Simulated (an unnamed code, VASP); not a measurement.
## Al3S4I in VASP and in the unnamed code

```xyz
8
Lattice="-0.0010 -3.6870 -0.0006 -6.3745 -0.0016 0.0093 3.0182 -0.0004 -8.9101" Properties=species:S:1:pos:R:3 pbc="T T T"
Al   -1.9064   -1.8454   -2.9721
Al   -0.9867   -3.6878   -6.4925
Al   -5.0615   -3.6902   -1.3147
S    -4.2086   -1.8463   -2.4298
S    -2.5073    0.0030   -8.1187
S    -1.0244   -3.6891   -1.9581
S    -1.9090   -1.8451   -5.1908
I     0.9075   -1.8429   -7.1246
```

Change from the starting cell: cell x1, atoms moved at random (sigma 0.1 Å) and cell strained at random (1.5 %), then relaxed without symmetry.

Alike in both runs: functional PBE; k mesh 4 × 2 × 2; occupations gaussian, width 0.1 eV; no spin polarisation.

The unnamed code relaxed the structure, and its values are those at the end. VASP's run is a single point on that final structure, the one shown.

|  | VASP | unnamed code |
| --- | --- | --- |
| version | VASP 6.6.1 | unnamed code |
| potentials or method | VASP PAW PBE potentials, release 64 (Al, S, I) | scalar-relativistic, plane waves, PAW |
| plane-wave cutoff (eV) | 520 | 420 |
| valence electrons in the cell | 40 | 50 |

|  | VASP | unnamed code | unnamed code less VASP |
| --- | --- | --- | --- |
| gap on the k mesh at the Fermi level (eV) | 1.24 | 1.23 | -0.010 |
| least direct gap on the mesh (eV) | 1.58 | 1.57 | -0.012 |
| pressure (GPa) | -0.1 | 0.0 | +0.09 |
| rms of the force components (eV/Å) | 0.006 | 0.004 | -0.0023 |

The functional is the same, so the differences come from potentials, cutoffs and numerics. VASP's potentials hold 40 valence electrons a cell and the unnamed code's 50, so a difference there can come from the potentials and not from the codes.

The k mesh is coarse, so the values compare programs but aren't converged. Neither program's run includes spin-orbit coupling.

How long it took:

- unnamed code: 17 s of wall time on 1 thread of an AMD EPYC 9R45 (Zen 5), started by `dft run input.yaml --threads 1 --pin off --max-ram 2560MiB --backend cpu --events-out ev --progress --plain --runs-dir out`.

Each time is that of a single run on a shared host, so it is rough. The unnamed code's time covers its whole relaxation, of 9 steps. The unnamed code was a development build.
